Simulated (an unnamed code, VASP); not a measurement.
**Two plane-wave programs on InGaAsP**

```
In Ga P As
1.0
     4.07649   -4.04969    0.00000
     4.07649    4.04969    0.00000
     0.00000    0.00000    5.80059
In Ga P As
2 2 2 2
Direct
  0.00000 0.00000 0.50913
  0.50000 0.50000 0.50913
  0.00000 0.50000 0.99211
  0.50000 0.00000 0.99211
  0.25000 0.25000 0.76987
  0.75000 0.75000 0.76987
  0.75000 0.25000 0.22889
  0.25000 0.75000 0.22889
```

Alike in both runs: functional PBEsol; k mesh 6 × 6 × 6; occupations gaussian, width 0.1 eV; no spin polarisation.

The unnamed code relaxed the structure, and its values are those at the end. VASP's run is a single point on that final structure, the one shown.

```csv
,VASP,unnamed code
version,VASP 6.6.1,unnamed code
potentials or method,"VASP PAW PBE potentials, release 64 (In_d, Ga_d, P, As), cutoff 520 eV","scalar-relativistic, plane waves, PAW"
valence electrons in the cell,72,92
```

The unnamed code gave:

- gap on the k mesh at the Fermi level (eV): 0.26
- least direct gap on the mesh (eV): 0.26
- pressure (GPa): 0.0
- rms of the force components (eV/Å): 0.003

Task: What did VASP give for the same quantities?

Result: gap on the k mesh at the Fermi level (eV): 0.27; least direct gap on the mesh (eV): 0.27; pressure (GPa): 0.0; rms of the force components (eV/Å): 0.006.

VASP's potentials were made for PBE, not for PBEsol. VASP's potentials hold 72 valence electrons a cell and the unnamed code's 92, so a difference there can come from the potentials and not from the codes.

Cost of the runs:

|  | unnamed code | VASP |
| --- | --- | --- |
| wall time | 6.0 min | not given |
| run on | 1 thread | 1 core |
| processor | Arm Neoverse V1 | Intel Xeon 6975P-C (Granite Rapids) |
| launch command | `dft run input.yaml --threads 1 --pin off --max-ram 2560MiB --backend cpu --events-out ev --progress --plain --runs-dir out` | `mpirun -np 1 vasp_std > vasp.out` |

Each run was timed once on a shared host, so it is rough. The unnamed code's time covers its whole relaxation, of 6 steps. The unnamed code was a development build. These times show the scale of the cost.
